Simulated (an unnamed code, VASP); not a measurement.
**One calculation of TiC, two programs**

File INCAR:

```
ALGO = Normal
EDIFF = 1E-6
ENCUT = 600
GGA = CA
GGA_COMPAT = F
ISIF = 2
ISMEAR = 1
LASPH = T
LCHARG = F
LREAL = Auto
LWAVE = F
NBANDS = 150
NELM = 120
PREC = Accurate
SIGMA = 0.1
```

The input KPOINTS:

```
k-points
0
Gamma
  3 3 3
```

The input POSCAR:

```
TiC
1.0
   -4.3323432255      4.3323432255      4.3323432255
    4.3323432255     -4.3323432255      4.3323432255
    4.3323432255      4.3323432255     -4.3323432255
Ti C
16 16
Direct
    0.0000000000      0.0000000000      0.0000000000
    0.0000000000      0.2500000000      0.7500000000
    0.0000000000      0.5000000000      0.5000000000
    0.0000000000      0.7500000000      0.2500000000
    0.2500000000      0.0000000000      0.7500000000
    0.2500000000      0.2500000000      0.5000000000
    0.2500000000      0.5000000000      0.2500000000
    0.2500000000      0.7500000000      0.0000000000
    0.5000000000      0.0000000000      0.5000000000
    0.5000000000      0.2500000000      0.2500000000
    0.5000000000      0.5000000000      0.0000000000
    0.5000000000      0.7500000000      0.7500000000
    0.7500000000      0.0000000000      0.2500000000
    0.7500000000      0.2500000000      0.0000000000
    0.7500000000      0.5000000000      0.7500000000
    0.7500000000      0.7500000000      0.5000000000
    0.0000000000      0.0000000000      0.5000000000
    0.0000000000      0.2500000000      0.2500000000
    0.0000000000      0.5000000000      0.0000000000
    0.0000000000      0.7500000000      0.7500000000
    0.2500000000      0.0000000000      0.2500000000
    0.2500000000      0.2500000000      0.0000000000
    0.2500000000      0.5000000000      0.7500000000
    0.2500000000      0.7500000000      0.5000000000
    0.5000000000      0.0000000000      0.0000000000
    0.5000000000      0.2500000000      0.7500000000
    0.5000000000      0.5000000000      0.5000000000
    0.5000000000      0.7500000000      0.2500000000
    0.7500000000      0.0000000000      0.7500000000
    0.7500000000      0.2500000000      0.5000000000
    0.7500000000      0.5000000000      0.2500000000
    0.7500000000      0.7500000000      0.0000000000
```

Input for the unnamed code:

```yaml
crystal:
  lattice:
    - [-4.3323432255, 4.3323432255, 4.3323432255]
    - [4.3323432255, -4.3323432255, 4.3323432255]
    - [4.3323432255, 4.3323432255, -4.3323432255]
  atoms:
    - { symbol: Ti, position: [0.0, 0.0, 0.0] }
    - { symbol: Ti, position: [0.0, 0.25, 0.75] }
    - { symbol: Ti, position: [0.0, 0.5, 0.5] }
    - { symbol: Ti, position: [0.0, 0.75, 0.25] }
    - { symbol: Ti, position: [0.25, 0.0, 0.75] }
    - { symbol: Ti, position: [0.25, 0.25, 0.5] }
    - { symbol: Ti, position: [0.25, 0.5, 0.25] }
    - { symbol: Ti, position: [0.25, 0.75, 0.0] }
    - { symbol: Ti, position: [0.5, 0.0, 0.5] }
    - { symbol: Ti, position: [0.5, 0.25, 0.25] }
    - { symbol: Ti, position: [0.5, 0.5, 0.0] }
    - { symbol: Ti, position: [0.5, 0.75, 0.75] }
    - { symbol: Ti, position: [0.75, 0.0, 0.25] }
    - { symbol: Ti, position: [0.75, 0.25, 0.0] }
    - { symbol: Ti, position: [0.75, 0.5, 0.75] }
    - { symbol: Ti, position: [0.75, 0.75, 0.5] }
    - { symbol: C, position: [0.0, 0.0, 0.5] }
    - { symbol: C, position: [0.0, 0.25, 0.25] }
    - { symbol: C, position: [0.0, 0.5, 0.0] }
    - { symbol: C, position: [0.0, 0.75, 0.75] }
    - { symbol: C, position: [0.25, 0.0, 0.25] }
    - { symbol: C, position: [0.25, 0.25, 0.0] }
    - { symbol: C, position: [0.25, 0.5, 0.75] }
    - { symbol: C, position: [0.25, 0.75, 0.5] }
    - { symbol: C, position: [0.5, 0.0, 0.0] }
    - { symbol: C, position: [0.5, 0.25, 0.75] }
    - { symbol: C, position: [0.5, 0.5, 0.5] }
    - { symbol: C, position: [0.5, 0.75, 0.25] }
    - { symbol: C, position: [0.75, 0.0, 0.75] }
    - { symbol: C, position: [0.75, 0.25, 0.5] }
    - { symbol: C, position: [0.75, 0.5, 0.25] }
    - { symbol: C, position: [0.75, 0.75, 0.0] }
basis:
  ecutwfc: 420
  xc_grid: 2
hamiltonian:
  xc: lda
  pseudopotentials: { kind: paw, paw: { folder: soft_1 } }
kpoints:
  mp_grid: { grid: [3, 3, 3] }
scf:
  occupations: { method: methfessel_paxton, width: 0.1 }
  max_iter: 120
output:
  forces: true
  stress: true
```

Alike in both runs: task single point; functional LDA; k mesh 3 × 3 × 3; occupations methfessel-paxton of order 1, width 0.1 eV; no spin polarisation.

|  | VASP | unnamed code |
| --- | --- | --- |
| version | VASP 6.6.1 | unnamed code |
| potentials or method | VASP PAW LDA potentials, release 64 (Ti_sv, C) | plane-wave PAW DFT |
| plane-wave cutoff (eV) | 600 | 420 |
| valence electrons in the cell | 256 | 256 |

The unnamed code gave:

```
pressure (GPa) : -12.8
```

**Question.** Estimate VASP's values.

**Answer.** Pressure (GPa): -12.3.

The unnamed code warns that its potentials were made for another functional, while VASP's fit it. LDA's correlation is that of Perdew and Zunger in VASP and of Perdew and Wang (1992) in the unnamed code.

Time and hardware:

|  | unnamed code | VASP |
| --- | --- | --- |
| wall time | 2.6 s | not given |
| run on | 8 threads | 1 core |
| processor | AMD EPYC 7R43 (Zen 3) | virtual AMD Turin |
| launch command | `dft run input.yaml --threads 8 --pin off --max-ram 19783MiB --backend cpu --events-out ev --progress --plain --runs-dir out` | `mpirun -np 1 vasp_std > vasp.out` |

Each time is that of a single run on a host shared with other jobs, which can slow it. A time includes anything else that the run computed. The unnamed code was a development build.
